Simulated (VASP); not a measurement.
Here is a VASP 6.6.1 calculation.

File INCAR:

```
  PREC = Accurate
  ENCUT = 520
  EDIFF = 1E-6
  ISMEAR = 0
  SIGMA = 0.05
  LREAL = F
  LASPH = T
  NELM = 150
  ALGO = Normal
  ISIF = 2
  LWAVE = F
  LCHARG = F
  ISPIN = 2
  MAGMOM = 2 0 0 0
  LORBIT = 11
  LMAXMIX = 6
  NBANDS = 24
```

Contents of KPOINTS:

```
regular mesh
0
Gamma
  8 8 8
```

File POSCAR:

```
PaSi3
1.0
    4.2888479727      0.0000000000      0.0000000000
    0.0000000000      4.2888479727      0.0000000000
    0.0000000000      0.0000000000      4.2888479727
Pa Si
1 3
Direct
    0.0000000000      0.0000000000      0.0000000000
    0.0000000000      0.5000000000      0.5000000000
    0.5000000000      0.5000000000      0.0000000000
    0.5000000000      0.0000000000      0.5000000000
```

Potentials or basis: VASP PAW LDA potentials, release 64 (Pa, Si).

Command:

```sh
$ cat potpaw_LDA.64/Pa/POTCAR potpaw_LDA.64/Si/POTCAR > POTCAR
$ mpirun -np 1 vasp_std > vasp.out
```

What does it give for the pressure?

-15.9 GPa.

What does it give for the net moment?

0.00 μB per cell.

Caveat: the cell stands under tension.

The LDA single point behind this (4 atoms in its input) took 46 s of wall time on one MPI rank of Intel Xeon 6975P-C (Granite Rapids). The host was shared with other jobs, which can slow a run.
